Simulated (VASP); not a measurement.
# ScAlN2 (I4_1/amd) in VASP: single point with PBE

Aim: the single point of ScAlN2 with PBE.

Everything below comes from runs of VASP 6.6.1. Logs are shortened: lines on timing, memory, paths and dates and some standing lists are left out, and cuts for length are marked.

## 1. The cell of the first run

It takes space group I4_1/amd (No. 141, tetragonal). Conventional cell: a = 4.399 Å, b = 4.399 Å, c = 8.397 Å, α = 90.00°, β = 90.00°, γ = 90.00°. Sc (site symmetry -4m2) has 6 N at 2.20 Å within 2.9 Å. Within 2.6 Å of Al (site symmetry -4m2) lie 6 N at 1.99 to 2.20 Å. Within 2.6 Å of N (site symmetry 2mm) lie 3 Al at 1.99 to 2.20 Å and 3 Sc at 2.20 Å.

## 2. Single point, PBE

File POSCAR:

```
ScAlN2
1.0
    5.2253120000      0.0000000000      0.0000000000
    1.5220076528      4.9987376609      0.0000000000
   -3.3736594747     -2.4993685699      3.1105407886
Sc Al N
2 2 4
Direct
    0.7500000000      0.2500000000      0.5000000000
    0.0000000000      0.0000000000      0.0000000000
    0.2500000000      0.7500000000      0.5000000000
    0.5000000000      0.5000000000      0.0000000000
    0.4875140000      0.9875140000      0.5000000000
    0.2624860000      0.2624860000      0.0000000000
    0.0124860000      0.5124860000      0.5000000000
    0.7375140000      0.7375140000      0.0000000000
```

File INCAR.step1:

```
SYSTEM = ScAlN2
PREC = Accurate
ENCUT = 520
EDIFF = 1E-6
ISMEAR = 0
SIGMA = 0.01
LREAL = .FALSE.
LASPH = .TRUE.
NELM = 120
ALGO = Normal
ISIF = 2
LWAVE = .FALSE.
LCHARG = .TRUE.
LMAXMIX = 4
GGA = PE
NBANDS = 34
GGA_COMPAT = .FALSE.
NEDOS = 2001
LORBIT = 11
```

File KPOINTS.step1:

```
Automatic mesh
0
G
  6 6 6
  0 0 0
```

File INCAR.step2:

```
SYSTEM = ScAlN2
PREC = Accurate
ENCUT = 520
EDIFF = 1E-6
ISMEAR = -5
SIGMA = 0.01
LREAL = .FALSE.
LASPH = .TRUE.
NELM = 120
ALGO = Normal
ISIF = 2
LWAVE = .FALSE.
LCHARG = .FALSE.
LMAXMIX = 4
GGA = PE
LORBIT = 11
NEDOS = 1001
ICHARG = 11
GGA_COMPAT = .FALSE.
```

File KPOINTS.step2:

```
Automatic mesh
0
G
  9 9 9
  0 0 0
```

Potentials or basis: VASP PAW PBE potentials, release 64 (Sc_sv, Al, N).

Launch:

```
> cat potpaw_PBE.64/Sc_sv/POTCAR potpaw_PBE.64/Al/POTCAR potpaw_PBE.64/N/POTCAR > POTCAR
> cp INCAR.step1 INCAR
> cp KPOINTS.step1 KPOINTS
> mpirun -np 1 vasp_std > vasp.out
> cp INCAR.step2 INCAR
> cp KPOINTS.step2 KPOINTS
> mpirun -np 1 vasp_std > vasp.out
```

OUTCAR:

```text
SYSTEM = ScAlN2
   PREC = Accurate
   ENCUT = 520
   EDIFF = 1E-6
   ISMEAR = -5
   LREAL = .FALSE.
   LASPH = .TRUE.
   NELM = 120
   ISIF = 2
   GGA = PE
   LORBIT = 11
   ICHARG = 11

 ion  position               nearest neighbor table
   1  0.750  0.250  0.500-   8 2.20   6 2.20   8 2.20   6 2.20   7 2.20   5 2.20   4 3.04   2 3.04
                             2 3.04   4 3.04   4 3.04   2 3.04   2 3.04   4 3.04   3 3.11   3 3.11
   2  0.000  0.000  0.000-   7 2.20   5 2.20   7 2.20   5 2.20   6 2.20   8 2.20   1 3.04   3 3.04
                             1 3.04   3 3.04   3 3.04   1 3.04   3 3.04   1 3.04   4 3.11   4 3.11
   3  0.250  0.750  0.500-   5 1.99   7 1.99   6 2.20   8 2.20   6 2.20   8 2.20   2 3.04   4 3.04
                             2 3.04   4 3.04   4 3.04   2 3.04   4 3.04   2 3.04   1 3.11   1 3.11
   4  0.500  0.500  0.000-   6 1.99   8 1.99   5 2.20   7 2.20   5 2.20   7 2.20   3 3.04   1 3.04
                             1 3.04   3 3.04   3 3.04   1 3.04   1 3.04   3 3.04   2 3.11   2 3.11
   5  0.488  0.988  0.500-   3 1.99   4 2.20   2 2.20   4 2.20   2 2.20   1 2.20
   6  0.262  0.262  0.000-   4 1.99   3 2.20   1 2.20   3 2.20   1 2.20   2 2.20
   7  0.012  0.512  0.500-   3 1.99   2 2.20   4 2.20   2 2.20   4 2.20   1 2.20
   8  0.738  0.738  0.000-   4 1.99   1 2.20   3 2.20   1 2.20   3 2.20   2 2.20

  LATTYP: Found a body centered tetragonal cell.
 ALAT       =     4.3989685518
 C/A-ratio  =     1.9089119502

  Lattice vectors:

 A1 = (   5.2253120000,   0.0000000000,   0.0000000000)
 A2 = (   1.5220076528,   4.9987376609,   0.0000000000)
 A3 = (  -3.3736594747,  -2.4993685699,   3.1105407886)

Analysis of symmetry for initial positions (statically):
=====================================================================
 Subroutine PRICEL returns:
 Original cell was already a primitive cell.

 Routine SETGRP: Setting up the symmetry group for a
 body centered tetragonal supercell.

 Subroutine GETGRP returns: Found 16 space group operations
 (whereof  8 operations were pure point group operations)
 out of a pool of 16 trial point group operations.

The static configuration has the point symmetry D_2d.
 The point group associated with its full space group is D_4h.

Analysis of symmetry for dynamics (positions and initial velocities):
=====================================================================
 Subroutine PRICEL returns:
 Original cell was already a primitive cell.

 Routine SETGRP: Setting up the symmetry group for a
 body centered tetragonal supercell.

 Subroutine GETGRP returns: Found 16 space group operations
 (whereof  8 operations were pure point group operations)
 out of a pool of 16 trial point group operations.

The dynamic configuration has the point symmetry D_2d.
 The point group associated with its full space group is D_4h.

 Subroutine INISYM returns: Found 16 space group operations
 (whereof  8 operations are pure point group operations),
 and found     1 'primitive' translations

----------------------------------------------------------------------------------------

                                     Primitive cell

  volume of cell :      81.2472

  direct lattice vectors                    reciprocal lattice vectors
     5.225312000  0.000000000  0.000000000     0.191376132 -0.058269899  0.160743736
     1.522007653  4.998737661  0.000000000     0.000000000  0.200050506  0.160743736
    -3.373659475 -2.499368570  3.110540789     0.000000000  0.000000000  0.321487506

  length of vectors
     5.225312000  5.225312000  5.225312000     0.256629604  0.256629604  0.321487506

  position of ions in fractional coordinates (direct lattice)
     0.750000000  0.250000000  0.500000000
     0.000000000  0.000000000  0.000000000
     0.250000000  0.750000000  0.500000000
     0.500000000  0.500000000  0.000000000
     0.487514000  0.987514000  0.500000000
     0.262486000  0.262486000  0.000000000
     0.012486000  0.512486000  0.500000000
     0.737514000  0.737514000  0.000000000

  ion indices of the primitive-cell ions
   primitive index   ion index
                 1           1
                 2           2
                 3           3
                 4           4
                 5           5
                 6           6
                 7           7
                 8           8

----------------------------------------------------------------------------------------

 KPOINTS: Automatic mesh

Automatic generation of k-mesh.
 Grid dimensions read from file:
 generate k-points for:    9    9    9

 Generating k-lattice:

  Cartesian coordinates                     Fractional coordinates (reciprocal lattice)
     0.021264015 -0.006474433  0.017860415     0.111111111 -0.000000000  0.000000000
     0.000000000  0.022227834  0.017860415     0.000000000  0.111111111 -0.000000000
     0.000000000  0.000000000  0.035720834     0.000000000  0.000000000  0.111111111

  Length of vectors
     0.028514400  0.028514400  0.035720834

  Shift w.r.t. Gamma in fractional coordinates (k-lattice)
     0.000000000  0.000000000  0.000000000

 TETIRR: Found    939 inequivalent tetrahedra from     4374

 Subroutine IBZKPT returns following result:
 ===========================================

 Found     75 irreducible k-points:

 Following reciprocal coordinates:
            Coordinates               Weight
  0.000000  0.000000  0.000000      1.000000
  0.111111  0.000000 -0.000000      8.000000
  0.222222  0.000000  0.000000      8.000000
  0.333333  0.000000 -0.000000      8.000000
  0.444444  0.000000  0.000000      8.000000
  0.111111  0.111111 -0.000000      8.000000
[... 16 lines left out ...]
 -0.333333  0.333333  0.000000      4.000000
  0.444444  0.444444  0.000000      8.000000
 [... further k-points ...]
   k-points           NKPTS =     75   k-points in BZ     NKDIM =     75   number of bands    NBANDS=     29
   number of dos      NEDOS =   1001   number of ions     NIONS =      8
   total plane-waves  NPLWV =  64000
   dimension x,y,z NGX =    40 NGY =   40 NGZ =   40
   dimension x,y,z NGXF=    80 NGYF=   80 NGZF=   80
   ions per type =               2   2   4
   NGX,Y,Z   is equivalent  to a cutoff of  12.73, 12.73, 12.73 a.u.
   NGXF,Y,Z  is equivalent  to a cutoff of  25.45, 25.45, 25.45 a.u.
 SYSTEM =  ScAlN2
   PREC   = accura    normal or accurate (medium, high low for compatibility)
   ISTART =      0    job   : 0-new  1-cont  2-samecut
   ICHARG =     11    charge: 1-file 2-atom 10-const
   ISPIN  =      1    spin polarized calculation?
   LNONCOLLINEAR =      F non collinear calculations
   LSORBIT =      F    spin-orbit coupling
   LASPH  =      T    aspherical Exc in radial PAW
   ENCUT  =  520.0 eV  38.22 Ry    6.18 a.u.   9.72  9.72  9.72*2*pi/ulx,y,z
   NELM   =    120;   NELMIN=  2; NELMDL=  0     # of ELM steps
   EDIFF  = 0.1E-05   stopping-criterion for ELM
   LREAL  =      F    real-space projection
   EDIFFG = 0.1E-04   stopping-criterion for IOM
   NSW    =      0    number of steps for IOM
   IBRION =     -1    ionic relax: 0-MD 1-quasi-New 2-CG
   NFREE  =      0    steps in history (QN), initial steepest desc. (CG)
   ISIF   =      2    stress and relaxation
   ISYM   =      2    0-nonsym 1-usesym 2-fastsym
   POTIM  = 0.5000    time-step for ionic-motion
   TEBEG  =    0.0;   TEEND  =   0.0 temperature during run
   PSTRESS=    0.0 pullay stress
   NELECT =      48.0000    total number of electrons
   NUPDOWN=      -1.0000    fix difference up-down
   EMIN   =  10.00;   EMAX   =-10.00  energy-range for DOS
   EFERMI =   0.00;   METHOD = LEGACY
   ISMEAR =    -5;   SIGMA  =   0.01  broadening in eV -4-tet -1-fermi 0-gaus
   EFERMI_NEDOS =   21; number of points for ismear=-14 and -15
   IALGO  =     38    algorithm
   IMIX   =      4    mixing-type and parameters
     AMIX     =   0.40;   BMIX     =  1.00
     AMIX_MAG =   1.60;   BMIX_MAG =  1.00
  volume/ion in A,a.u.               =      10.16        68.54
  Fermi-wavevector in a.u.,A,eV,Ry     =   1.373681  2.595880 25.674170  1.886998
  Thomas-Fermi vector in A             =   2.499176
   LORBIT       =     11    0 simple, 1 ext, 2 COOP (PROOUT), +10 PAW based schemes
   GGA     = PE    functional components
   LHFCALC =     F    Hartree Fock is set to
   AEXX    =    0.0000 exact exchange contribution
   IVDW    =     0    specifies the selected vdW correction
   LEPSILON=     F    determine dielectric tensor
   LRPA    =     F    only Hartree local field effects (RPA)
 non-spin polarized calculation
 Fermi weights with tetrahedron method with Bloechl corrections
  energy-cutoff  :      520.00
  volume of cell :       81.25
 maximum number of plane-waves:      2216

 number of electron      48.0000001 magnetization

 Free energy of the ion-electron system (eV)
  ---------------------------------------------------
  ext. energy  EPLUGINS =         0.00000000
  ---------------------------------------------------
  free energy    TOTEN  =       -64.85110061 eV

  energy without entropy =      -64.85110061  energy(sigma->0) =      -64.85110061

 E-fermi :   7.3003     XC(G=0): -11.9277

 val. band max:        7.2621453276   @ k =   0.0000   0.0000   0.0000
 cond. band min:       8.2663622234   @ k =  -0.4444   0.4444   0.4444
 fundamental gap:      1.0042168959
 Fermi energy:         7.3002975619

 k-point     1 :       0.0000    0.0000    0.0000
  band No.  band energies     occupation
      1     -40.9220      2.00000
      2     -40.8158      2.00000
      3     -19.8249      2.00000
      4     -19.6717      2.00000
      5     -19.6717      2.00000
      6     -19.5143      2.00000
[... 21 lines left out ...]
     28      11.0807      0.00000
     29      11.1026      0.00000
[... 705 lines left out ...]
 k-point    24 :       0.4444    0.4444    0.0000
  band No.  band energies     occupation
      1     -40.8693      2.00000
      2     -40.8661      2.00000
      3     -19.8559      2.00000
      4     -19.8548      2.00000
      5     -19.6421      2.00000
      6     -19.6303      2.00000
[... 21 lines left out ...]
     28      11.9173      0.00000
     29      12.1642      0.00000

 [... further k-points ...]
[... 5 lines left out ...]
  --------------------------------------------------------------------------------------
  -------------------------------------------------------------------------------------
  Total        0.0030532      0.0058529      0.0092589     -0.0045974      0.0000000      0.0000000
  in kB        0.0602094      0.1154175      0.1825830     -0.0906602      0.0000000      0.0000000
  external PRESSURE =       0.1194033 kB  Pullay stress =       0.0000000 kB

 VOLUME and BASIS-vectors are now :
 -----------------------------------------------------------------------------
  energy-cutoff  :      520.00
  volume of cell :       81.25
      direct lattice vectors                 reciprocal lattice vectors
     5.225312000  0.000000000  0.000000000     0.191376132 -0.058269899  0.160743736
     1.522007653  4.998737661  0.000000000     0.000000000  0.200050506  0.160743736
    -3.373659475 -2.499368570  3.110540789     0.000000000  0.000000000  0.321487506

 POSITION                                       TOTAL-FORCE (eV/Angst)
 -----------------------------------------------------------------------------------
      2.61266      0.00000      1.55527         0.000000     -0.000000      0.000000
      0.00000      0.00000      0.00000         0.000000     -0.000000      0.000000
      0.76100      2.49937      1.55527         0.000000     -0.000000     -0.000000
      3.37366      2.49937      0.00000         0.000000     -0.000000     -0.000000
      2.36359      3.68664      1.55527         0.002381      0.001764     -0.000000
      1.77108      1.31210      0.00000        -0.002381     -0.001764     -0.000000
     -0.84158      1.31210      1.55527        -0.002381     -0.001764     -0.000000
      4.97624      3.68664      0.00000         0.002381      0.001764     -0.000000
 -----------------------------------------------------------------------------------
    total drift:                               -0.000000     -0.000000      0.000000

  FREE ENERGIE OF THE ION-ELECTRON SYSTEM (eV)
  ---------------------------------------------------
  free  energy   TOTEN  =       -64.8511006138 eV

  energy  without entropy=      -64.8511006138  energy(sigma->0) =      -64.85110061

 total charge

# of ion       s       p       d       tot
------------------------------------------
    1        2.231   6.296   1.162   9.689
    2        2.231   6.296   1.162   9.689
    3        0.312   0.351   0.000   0.663
    4        0.312   0.351   0.000   0.663
    5        1.235   2.524   0.000   3.758
    6        1.235   2.524   0.000   3.758
    7        1.235   2.524   0.000   3.758
    8        1.235   2.524   0.000   3.758
--------------------------------------------------
tot         10.025  23.388   2.323  35.736
```

Wall time 4.7 min (1 thread of Intel Xeon 8481C, shared host); peak memory 0.34 GiB.

Results:

- Valence electrons inside the program's atomic spheres: Sc 9.69; Al 0.66; N 3.76
